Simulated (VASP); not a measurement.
P:

```xyz
8
Lattice="4.4896 0.0000 0.0000 -2.2448 3.8881 0.0000 0.0000 0.0000 6.4620" Properties=species:S:1:pos:R:3 pbc="T T T"
P    -1.3702    3.0665    4.8465
P     0.2742    1.1682    4.8465
P     1.0960    3.5415    4.8465
P     1.3702    3.0665    1.6155
P    -1.0960    3.5415    1.6155
P    -0.2742    1.1682    1.6155
P     0.0000    2.5921    3.2310
P     0.0000    2.5921    0.0000
```

The cell was generated, and may not be a known phase.

| Quantity | Value |
| --- | --- |
| Program | VASP 6.6.1 |
| Task | relaxation of cell and atoms |
| Functional | PBE |
| Potentials or basis | VASP PAW PBE potentials, release 64 (P) |
| Cutoff | 600 eV |
| k mesh | 6 × 6 × 4 |
| Occupations | gaussian, width 0.1 eV |
| Spin | no spin polarisation |

At the start: pressure 42.6 GPa; volume 14.10 Å³/atom.

**Question.** How do energy, volume and symmetry change on relaxing?

**Answer.** Over 13 steps the energy falls by 653.1 meV/atom and the volume is 21.03 Å³/atom (+49.1 %); space group P-6c2 (No. 188, to 0.1 Å) before and after.

The path:
```csv
step,energy change (eV),largest force (eV/Å),pressure (GPa),volume (Å³)
1,0.0000,1.1814,42.61,112.80
2,-4.0436,1.3720,-7.14,185.63
3,-4.7459,1.1391,1.02,157.44
4,-4.7501,1.1616,0.10,159.75
5,-5.0754,0.7730,-0.03,162.30
6,-5.1788,0.2307,1.05,164.83
7,-5.1852,0.0997,0.64,164.20
8,-5.1860,0.0258,0.73,164.35
9,-5.2031,0.0894,-0.13,166.99
10,-5.2062,0.1339,-0.66,168.82
11,-5.2176,0.0462,-0.38,168.77
12,-5.2204,0.1193,-0.15,168.73
13,-5.2251,0.0322,-0.14,168.21
```

Final structure:
```cif
data_structure
_symmetry_space_group_name_H-M 'P 1'
_symmetry_Int_Tables_number 1
_cell_length_a 5.1069
_cell_length_b 5.1069
_cell_length_c 7.4472
_cell_angle_alpha 90.000
_cell_angle_beta 90.000
_cell_angle_gamma 120.000
_cell_volume 168.21
loop_
_atom_site_label
_atom_site_type_symbol
_atom_site_fract_x
_atom_site_fract_y
_atom_site_fract_z
_atom_site_occupancy
P1 P 0.07517 0.79744 0.75000 1
P2 P 0.20256 0.27773 0.75000 1
P3 P 0.72227 0.92483 0.75000 1
P4 P 0.72227 0.79744 0.25000 1
P5 P 0.20256 0.92483 0.25000 1
P6 P 0.07517 0.27773 0.25000 1
P7 P 0.33333 0.66667 0.50000 1
P8 P 0.33333 0.66667 0.00000 1
```

Caveat: the volume moved by over 15 % at a fixed basis, so the end points are rough.

The PBE cell relaxation behind this (8 atoms in its input) needed 21 min (wall time) on one MPI rank of Intel Xeon 8259CL. The command was `mpirun -np 1 vasp_std > vasp.out`. The host was shared with other jobs, which can slow a run.
